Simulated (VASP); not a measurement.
# Ca7Ti8O23 (a cell with a defect) in VASP: single point with PBEsol

Aim: the single point of Ca7Ti8O23 (a cell with a defect) with PBEsol.

All numbers are computed with VASP 6.6.1; they aren't measurements. Logs are shortened: lines on timing, memory, paths and dates and some standing lists are left out, and cuts for length are marked.

## 1. The cell of the first run

The cell holds a defect, 38 atoms: a = 7.683 Å, b = 7.683 Å, c = 7.683 Å, α = 90.00°, β = 90.00°, γ = 90.00°.

## 2. Single point, PBEsol

INCAR reads:

```
  PREC = Accurate
  ENCUT = 520
  EDIFF = 1E-6
  ISMEAR = -1
  SIGMA = 0.05
  LREAL = Auto
  LASPH = True
  NELM = 120
  ALGO = Normal
  ISIF = 2
  LWAVE = False
  LCHARG = False
  GGA = PS
  NBANDS = 177
  ISYM = 0
  GGA_COMPAT = False
```

KPOINTS reads:

```
Automatic mesh
0
Gamma
  1 1 1
  0.25 0.25 0.25
```

POSCAR reads:

```
Ca7Ti8O23
1.0
    7.6826140000      0.0000000000      0.0000000000
    0.0000000000      7.6826140000      0.0000000000
    0.0000000000      0.0000000000      7.6826140000
Ca Ti O
7 8 23
Direct
    0.9882450000      0.0035800000      0.0362780000
    0.9935600000      0.0190670000      0.5160900000
    0.0003090000      0.5089520000      0.0132720000
    0.9850130000      0.5267550000      0.5230840000
    0.5215890000      0.9873290000      0.9913020000
    0.5041410000      0.9561420000      0.4787250000
    0.5087850000      0.5203410000      0.9877810000
    0.2485190000      0.2623670000      0.2699490000
    0.2476860000      0.2682360000      0.7289660000
    0.2529560000      0.7460820000      0.2540370000
    0.2512170000      0.7664680000      0.7515820000
    0.7432760000      0.2534250000      0.2617470000
    0.7393010000      0.2522540000      0.7675400000
    0.7524990000      0.7403050000      0.2578970000
    0.7511130000      0.7574440000      0.7484610000
    0.2009590000      0.2999240000      0.4970090000
    0.2140790000      0.7959470000      0.9884050000
    0.2726790000      0.7212930000      0.4872530000
    0.7465710000      0.1923050000      0.9996080000
    0.7969400000      0.2749210000      0.4987760000
    0.7785190000      0.7836960000      0.9921810000
    0.7237470000      0.7125500000      0.4944040000
    0.0145570000      0.2650920000      0.2003840000
    0.0253730000      0.2112220000      0.8006570000
    0.0008360000      0.6989670000      0.2639110000
    0.9977640000      0.7774020000      0.7025980000
    0.4979330000      0.2017810000      0.2539980000
    0.4887830000      0.2695310000      0.8012170000
    0.5003280000      0.7781100000      0.2107310000
    0.4998610000      0.7441830000      0.7842490000
    0.2188710000      0.0011680000      0.2725020000
    0.2840150000      0.0086320000      0.6928390000
    0.2777990000      0.4853850000      0.1748120000
    0.2188930000      0.5036640000      0.7844300000
    0.7857730000      0.9898350000      0.2850980000
    0.7205290000      0.0030450000      0.7026690000
    0.7296640000      0.4885700000      0.1967780000
    0.7820230000      0.4943350000      0.7858810000
```

Potentials or basis: VASP PAW PBE potentials, release 64 (Ca_sv, Ti_sv, O).

Started as:

```sh
> cat potpaw_PBE.64/Ca_sv/POTCAR potpaw_PBE.64/Ti_sv/POTCAR potpaw_PBE.64/O/POTCAR > POTCAR
> mpirun -np 1 vasp_std > vasp.out
```

OUTCAR:

```text
PREC = Accurate
   ENCUT = 520
   EDIFF = 1E-6
   ISMEAR = -1
   LREAL = Auto
   LASPH = True
   NELM = 120
   ISIF = 2
   GGA = PS
   ISYM = 0

 ion  position               nearest neighbor table
   1  0.988  0.004  0.036-  21 2.36  19 2.37  23 2.38  17 2.39  24 2.43  35 2.47  31 2.54
   2  0.994  0.019  0.516-  26 2.35  35 2.40  20 2.48  36 2.54  31 2.55
   3  0.000  0.509  0.013-  23 2.36  25 2.42  38 2.42  34 2.43  33 2.47  37 2.52
   4  0.985  0.527  0.523-  26 2.37  25 2.39  16 2.41  20 2.42  22 2.47  38 2.56
   5  0.522  0.987  0.991-  29 2.33  19 2.34  30 2.46  21 2.52
   6  0.504  0.956  0.479-  32 2.39  36 2.42  29 2.47  22 2.52  18 2.53  27 2.56  14 3.04
   7  0.509  0.520  0.988-  33 2.30  30 2.33  37 2.35  28 2.41
   8  0.249  0.262  0.270-  16 1.81  23 1.88  33 1.88  27 1.98  31 2.02
   9  0.248  0.268  0.729-  16 1.83  24 1.85  34 1.87  28 1.93  32 2.03
  10  0.253  0.746  0.254-  18 1.81  29 1.94  25 1.97  31 1.98  17 2.10  33 2.10
  11  0.251  0.766  0.752-  17 1.86  32 1.93  30 1.93  26 1.98  34 2.05  18 2.07
  12  0.743  0.253  0.262-  20 1.87  37 1.88  27 1.93  35 2.06  19 2.07  23 2.14
  13  0.739  0.252  0.768-  19 1.84  38 1.89  28 1.95  36 1.98  20 2.12  24 2.23
  14  0.752  0.740  0.258-  22 1.84  25 1.93  35 1.95  29 1.99  37 2.00  21 2.08   6 3.04
  15  0.751  0.757  0.748-  21 1.89  26 1.93  36 1.93  30 1.95  22 1.99  38 2.06
  16  0.201  0.300  0.497-   8 1.81   9 1.83   4 2.41
  17  0.214  0.796  0.988-  11 1.86  10 2.10   1 2.39
  18  0.273  0.721  0.487-  10 1.81  11 2.07   6 2.53
  19  0.747  0.192  1.000-  13 1.84  12 2.07   5 2.34   1 2.37
  20  0.797  0.275  0.499-  12 1.87  13 2.12   4 2.42   2 2.48
  21  0.779  0.784  0.992-  15 1.89  14 2.08   1 2.36   5 2.52
  22  0.724  0.713  0.494-  14 1.84  15 1.99   4 2.47   6 2.52
  23  0.015  0.265  0.200-   8 1.88  12 2.14   3 2.36   1 2.38
  24  0.025  0.211  0.801-   9 1.85  13 2.23   1 2.43
  25  0.001  0.699  0.264-  14 1.93  10 1.97   4 2.39   3 2.42
  26  0.998  0.777  0.703-  15 1.93  11 1.98   2 2.35   4 2.37
  27  0.498  0.202  0.254-  12 1.93   8 1.98   6 2.56
  28  0.489  0.270  0.801-   9 1.93  13 1.95   7 2.41
  29  0.500  0.778  0.211-  10 1.94  14 1.99   5 2.33   6 2.47
  30  0.500  0.744  0.784-  11 1.93  15 1.95   7 2.33   5 2.46
  31  0.219  0.001  0.273-  10 1.98   8 2.02   1 2.54   2 2.55
  32  0.284  0.009  0.693-  11 1.93   9 2.03   6 2.39
  33  0.278  0.485  0.175-   8 1.88  10 2.10   7 2.30   3 2.47
  34  0.219  0.504  0.784-   9 1.87  11 2.05   3 2.43
  35  0.786  0.990  0.285-  14 1.95  12 2.06   2 2.40   1 2.47
  36  0.721  0.003  0.703-  15 1.93  13 1.98   6 2.42   2 2.54
  37  0.730  0.489  0.197-  12 1.88  14 2.00   7 2.35   3 2.52
  38  0.782  0.494  0.786-  13 1.89  15 2.06   3 2.42   4 2.56

IMPORTANT INFORMATION: All symmetrisations will be switched off!
NOSYMM: (Re-)initialisation of all symmetry stuff for point group C_1.

----------------------------------------------------------------------------------------

                                     Primitive cell

  volume of cell :     453.4475

  direct lattice vectors                    reciprocal lattice vectors
     7.682614000  0.000000000  0.000000000     0.130164030  0.000000000  0.000000000
     0.000000000  7.682614000  0.000000000     0.000000000  0.130164030  0.000000000
     0.000000000  0.000000000  7.682614000     0.000000000  0.000000000  0.130164030

  length of vectors
     7.682614000  7.682614000  7.682614000     0.130164030  0.130164030  0.130164030

  position of ions in fractional coordinates (direct lattice)
     0.988245000  0.003580000  0.036278000
     0.993560000  0.019067000  0.516090000
     0.000309000  0.508952000  0.013272000
     0.985013000  0.526755000  0.523084000
     0.521589000  0.987329000  0.991302000
     0.504141000  0.956142000  0.478725000
[... 30 lines left out ...]
     0.729664000  0.488570000  0.196778000
     0.782023000  0.494335000  0.785881000

  ion indices of the primitive-cell ions
   primitive index   ion index
                 1           1
                 2           2
                 3           3
                 4           4
                 5           5
                 6           6
[... 30 lines left out ...]
                37          37
                38          38

----------------------------------------------------------------------------------------

 KPOINTS: Automatic mesh

Automatic generation of k-mesh.
 Grid dimensions read from file:
 generate k-points for:    1    1    1

 Generating k-lattice:

  Cartesian coordinates                     Fractional coordinates (reciprocal lattice)
     0.130164030  0.000000000  0.000000000     1.000000000  0.000000000  0.000000000
     0.000000000  0.130164030  0.000000000     0.000000000  1.000000000  0.000000000
     0.000000000  0.000000000  0.130164030     0.000000000  0.000000000  1.000000000

  Length of vectors
     0.130164030  0.130164030  0.130164030

  Shift w.r.t. Gamma in fractional coordinates (k-lattice)
     0.250000000  0.250000000  0.250000000

 Subroutine IBZKPT returns following result:
 ===========================================

 Found      4 irreducible k-points:

 Following reciprocal coordinates:
            Coordinates               Weight
  0.250000  0.250000  0.250000      2.000000
 -0.250000  0.250000  0.250000      2.000000
 -0.250000 -0.250000  0.250000      2.000000
  0.250000 -0.250000  0.250000      2.000000
   k-points           NKPTS =      4   k-points in BZ     NKDIM =      4   number of bands    NBANDS=    177
   number of dos      NEDOS =    301   number of ions     NIONS =     38
   total plane-waves  NPLWV = 216000
   dimension x,y,z NGX =    60 NGY =   60 NGZ =   60
   dimension x,y,z NGXF=   120 NGYF=  120 NGZF=  120
   ions per type =               7   8  23
   NGX,Y,Z   is equivalent  to a cutoff of  12.98, 12.98, 12.98 a.u.
   NGXF,Y,Z  is equivalent  to a cutoff of  25.97, 25.97, 25.97 a.u.
 SYSTEM =  unknown system
   PREC   = accura    normal or accurate (medium, high low for compatibility)
   ISTART =      0    job   : 0-new  1-cont  2-samecut
   ICHARG =      2    charge: 1-file 2-atom 10-const
   ISPIN  =      1    spin polarized calculation?
   LNONCOLLINEAR =      F non collinear calculations
   LSORBIT =      F    spin-orbit coupling
   LASPH  =      T    aspherical Exc in radial PAW
   ENCUT  =  520.0 eV  38.22 Ry    6.18 a.u.  14.28 14.28 14.28*2*pi/ulx,y,z
   NELM   =    120;   NELMIN=  2; NELMDL= -5     # of ELM steps
   EDIFF  = 0.1E-05   stopping-criterion for ELM
   LREAL  =      T    real-space projection
   EDIFFG = 0.1E-04   stopping-criterion for IOM
   NSW    =      0    number of steps for IOM
   IBRION =     -1    ionic relax: 0-MD 1-quasi-New 2-CG
   NFREE  =      0    steps in history (QN), initial steepest desc. (CG)
   ISIF   =      2    stress and relaxation
   ISYM   =      0    0-nonsym 1-usesym 2-fastsym
   POTIM  = 0.5000    time-step for ionic-motion
   TEBEG  =    0.0;   TEEND  =   0.0 temperature during run
   PSTRESS=    0.0 pullay stress
   NELECT =     304.0000    total number of electrons
   NUPDOWN=      -1.0000    fix difference up-down
   EMIN   =  10.00;   EMAX   =-10.00  energy-range for DOS
   EFERMI =   0.00;   METHOD = LEGACY
   ISMEAR =    -1;   SIGMA  =   0.05  broadening in eV -4-tet -1-fermi 0-gaus
   EFERMI_NEDOS =   21; number of points for ismear=-14 and -15
   IALGO  =     38    algorithm
   IMIX   =      4    mixing-type and parameters
     AMIX     =   0.40;   BMIX     =  1.00
     AMIX_MAG =   1.60;   BMIX_MAG =  1.00
  volume/ion in A,a.u.               =      11.93        80.53
  Fermi-wavevector in a.u.,A,eV,Ry     =   1.432816  2.707629 27.932230  2.052961
  Thomas-Fermi vector in A             =   2.552402
   LORBIT       =      0    0 simple, 1 ext, 2 COOP (PROOUT), +10 PAW based schemes
   GGA     = PS    functional components
   LHFCALC =     F    Hartree Fock is set to
   AEXX    =    0.0000 exact exchange contribution
   IVDW    =     0    specifies the selected vdW correction
   LEPSILON=     F    determine dielectric tensor
   LRPA    =     F    only Hartree local field effects (RPA)
 non-spin polarized calculation
  energy-cutoff  :      520.00
  volume of cell :      453.45
 maximum number of plane-waves:     12187
 NGX is ok and might be reduce to    60
   NGX = 29   NGY = 29   NGZ = 29

 number of electron     303.9999999 magnetization

 Free energy of the ion-electron system (eV)
  ---------------------------------------------------
  ext. energy  EPLUGINS =         0.00000000
  ---------------------------------------------------
  free energy    TOTEN  =      -321.81039065 eV

  energy without entropy =     -321.81039065  energy(sigma->0) =     -321.81039065

 E-fermi :   4.5758     XC(G=0): -11.0948

 val. band max:        3.2789524257   @ k =  -0.2500   0.2500   0.2500
 cond. band min:       6.0565294194   @ k =   0.2500   0.2500   0.2500
 fundamental gap:      2.7775769936
 Fermi energy:         4.5757966006

 k-point     1 :       0.2500    0.2500    0.2500
  band No.  band energies     occupation
      1     -52.7555      2.00000
      2     -52.6732      2.00000
      3     -52.6153      2.00000
      4     -52.6141      2.00000
      5     -52.5728      2.00000
      6     -52.5177      2.00000
[... 156 lines left out ...]
    163       7.0115      0.00000
    164       7.0703      0.00000

 k-point     2 :      -0.2500    0.2500    0.2500
  band No.  band energies     occupation
      1     -52.7555      2.00000
      2     -52.6732      2.00000
      3     -52.6153      2.00000
      4     -52.6141      2.00000
      5     -52.5728      2.00000
      6     -52.5177      2.00000
[... 156 lines left out ...]
    163       7.0427      0.00000
    164       7.0712      0.00000

 k-point     3 :      -0.2500   -0.2500    0.2500
  band No.  band energies     occupation
      1     -52.7555      2.00000
      2     -52.6732      2.00000
      3     -52.6153      2.00000
      4     -52.6141      2.00000
      5     -52.5728      2.00000
      6     -52.5177      2.00000
[... 156 lines left out ...]
    163       7.0485      0.00000
    164       7.0736      0.00000

 k-point     4 :       0.2500   -0.2500    0.2500
  band No.  band energies     occupation
      1     -52.7555      2.00000
      2     -52.6732      2.00000
      3     -52.6153      2.00000
      4     -52.6141      2.00000
      5     -52.5728      2.00000
      6     -52.5177      2.00000
[... 156 lines left out ...]
    163       7.0472      0.00000
    164       7.0804      0.00000
 [bands above 164 left out]

------------------------ aborting loop because EDIFF is reached ----------------------------------------

  FORCE on cell =-STRESS in cart. coord.  units (eV):
  Direction    XX          YY          ZZ          XY          YZ          ZX
  --------------------------------------------------------------------------------------
  -------------------------------------------------------------------------------------
  Total      -11.2020365    -12.1205397     -5.2736867     -1.3526761      2.5873318      0.2817359
  in kB      -39.5804316    -42.8258017    -18.6336471     -4.7794437      9.1418832      0.9954643
  external PRESSURE =     -33.6799601 kB  Pullay stress =       0.0000000 kB

 VOLUME and BASIS-vectors are now :
 -----------------------------------------------------------------------------
  energy-cutoff  :      520.00
  volume of cell :      453.45
      direct lattice vectors                 reciprocal lattice vectors
     7.682614000  0.000000000  0.000000000     0.130164030  0.000000000  0.000000000
     0.000000000  7.682614000  0.000000000     0.000000000  0.130164030  0.000000000
     0.000000000  0.000000000  7.682614000     0.000000000  0.000000000  0.130164030

 POSITION                                       TOTAL-FORCE (eV/Angst)
 -----------------------------------------------------------------------------------
      7.59230      0.02750      0.27871         0.036729     -0.026177     -0.011629
      7.63314      0.14648      3.96492         0.014004      0.027296     -0.014484
      0.00237      3.91008      0.10196        -0.001342      0.012629     -0.032340
      7.56747      4.04686      4.01865         0.001214     -0.035067     -0.001748
      4.00717      7.58527      7.61579        -0.032792      0.008660     -0.013483
      3.87312      7.34567      3.67786        -0.002505      0.005511      0.005744
[... 30 lines left out ...]
      5.60573      3.75349      1.51177         0.037990      0.029891     -0.006813
      6.00798      3.79778      6.03762        -0.007007      0.037270     -0.008211
 -----------------------------------------------------------------------------------
    total drift:                                0.015846     -0.012370      0.013114

  FREE ENERGIE OF THE ION-ELECTRON SYSTEM (eV)
  ---------------------------------------------------
  free  energy   TOTEN  =      -321.8103906539 eV

  energy  without entropy=     -321.8103906539  energy(sigma->0) =     -321.81039065
```

It took 19 min on 1 thread of Intel Xeon 6975P-C (Granite Rapids), shared host; peak memory 0.59 GiB.

What came out:

* Free energy: -321.8104 eV
* Pressure: -3.4 GPa
* Largest force: 0.128 eV/Å
* Band gap on the k mesh: 2.78 eV

Forces on the atoms (eV/Å):
```
Ca   0.037 -0.026 -0.012
Ca   0.014  0.027 -0.014
Ca  -0.001  0.013 -0.032
Ca   0.001 -0.035 -0.002
Ca  -0.033  0.009 -0.013
Ca  -0.003  0.006  0.006
Ca   0.008 -0.004 -0.015
Ti   0.053 -0.041 -0.082
Ti   0.062 -0.009 -0.012
Ti  -0.086 -0.043 -0.084
Ti  -0.024 -0.023 -0.029
Ti  -0.030 -0.040 -0.039
Ti   0.036 -0.008 -0.080
Ti  -0.106 -0.038 -0.059
Ti  -0.076 -0.071  0.009
O   -0.031  0.050  0.027
O    0.028  0.016  0.020
O    0.038  0.029  0.068
O    0.005  0.028  0.080
O    0.022  0.017  0.044
O    0.036  0.056  0.019
O    0.025  0.020  0.036
O   -0.042  0.011  0.038
O   -0.078 -0.039 -0.004
O    0.033  0.002  0.013
O    0.028 -0.005  0.025
O    0.015 -0.004  0.007
O   -0.034 -0.028  0.036
O    0.060 -0.016  0.008
O    0.014 -0.006 -0.012
O    0.001  0.013 -0.020
O    0.000 -0.001  0.033
O    0.009  0.018  0.051
O   -0.002  0.026 -0.010
O   -0.004  0.012  0.036
O   -0.008  0.016 -0.021
O    0.038  0.030 -0.007
O   -0.007  0.037 -0.008
```

Caveat: the PAW data sets were made with another functional, which shifts forces and pressure a little.
